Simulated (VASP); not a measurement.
A run of VASP 6.6.1 is set up as follows.

INCAR

```
SYSTEM = MgSe
PREC = Accurate
ENCUT = 600
EDIFF = 1E-6
ISMEAR = 0
SIGMA = 0.01
LREAL = .FALSE.
LASPH = .TRUE.
NELM = 120
ALGO = Normal
ISIF = 2
LWAVE = .FALSE.
LCHARG = .FALSE.
GGA = PS
NBANDS = 11
GGA_COMPAT = .FALSE.
```

Contents of KPOINTS:

```
Automatic mesh
0
G
  6 6 6
  0 0 0
```

POSCAR

```
MgSe
1.0
    0.0000000000      2.9685090726      2.9685090726
    2.9685090726      0.0000000000      2.9685090726
    2.9685090726      2.9685090726      0.0000000000
Mg Se
1 1
Direct
    0.0000000000      0.0000000000      0.0000000000
    0.2500000000      0.2500000000      0.2500000000
```

Potentials or basis: VASP PAW PBE potentials, release 64 (Mg, Se).

Launch:

```bash
$ cat potpaw_PBE.64/Mg/POTCAR potpaw_PBE.64/Se/POTCAR > POTCAR
$ mpirun -np 1 vasp_std > vasp.out
```

(1) Estimate the pressure.

(2) Estimate the band gap on the k mesh.

## Answers

(1) 0.0 GPa.

(2) 2.52 eV, direct.

Caveat: the PAW data sets were made with another functional, which shifts forces and pressure a little.

Time and hardware: the PBEsol single point behind this (2 atoms in its input) took 14 s (wall time) on one MPI rank of AMD EPYC 7R43 (Zen 3). The host was shared with other jobs, which can slow a run.
